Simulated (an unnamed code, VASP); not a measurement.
# Cs2VIrC6N6: VASP beside the unnamed code

```xyz
16
Lattice="0.0000 5.0945 5.0945 5.0945 0.0000 5.0945 5.0945 5.0945 0.0000" Properties=species:S:1:pos:R:3 pbc="T T T"
Cs    2.5473    2.5473    2.5473
Cs    7.6418    7.6418    7.6418
V     0.0000    0.0000    0.0000
Ir    5.0945    5.0945    5.0945
C     1.9170    5.0945    5.0945
C     5.0945    1.9170    5.0945
C     5.0945    5.0945    1.9170
C     8.2720    5.0945    5.0945
C     5.0945    8.2720    5.0945
C     5.0945    5.0945    8.2720
N     3.0870    5.0945    5.0945
N     5.0945    3.0870    5.0945
N     5.0945    5.0945    3.0870
N     7.1020    5.0945    5.0945
N     5.0945    7.1020    5.0945
N     5.0945    5.0945    7.1020
```

Alike in both runs: task single point; functional PBE; k mesh 4 × 4 × 4; occupations gaussian, width 0.1 eV; collinear spin.

|  | VASP | unnamed code |
| --- | --- | --- |
| version | VASP 6.6.1 | unnamed code |
| potentials or method | VASP PAW PBE potentials, release 64 (Cs_sv, V_sv, Ir, C, N) | scalar-relativistic, plane waves, PAW |
| plane-wave cutoff (eV) | 520 | 420 |
| valence electrons in the cell | 94 | 102 |

```tsv
	VASP	unnamed code	unnamed code less VASP
gap on the k mesh at the Fermi level (eV)	none	none	-
pressure (GPa)	8.6	7.9	-0.69
rms of the force components (eV/Å)	0.955	0.857	-0.0975
net moment per atom (μB)	0.12	0.12	0.000
size of the moment on the site where the two differ most (μB)	1.08	0.77	-0.319
```

Site moments also hang on the region over which each program counts them. Atom by atom the forces differ by 0.156 eV/Å (rms over components). A gap of «none» marks a metal or a gap that the smearing closes. VASP's potentials hold 94 valence electrons a cell and the unnamed code's 102, so a difference there can come from the potentials and not from the codes.

Spin-orbit coupling is off throughout. Noted on VASP's run: the standard files for N, O and F lose accuracy on very short bonds.

How long it took:

- unnamed code: 31 s of wall time on 1 thread of an Intel Xeon Platinum 8259CL (Skylake/Cascade Lake), started by `dft run input.yaml --threads 1 --pin off --max-ram 2560MiB --backend cpu --events-out ev --progress --plain --runs-dir out`.

Each time is that of a single run on a host shared with other jobs, which can slow it. A time includes anything else that the run computed. The unnamed code was a development build. These times show the scale of the cost.
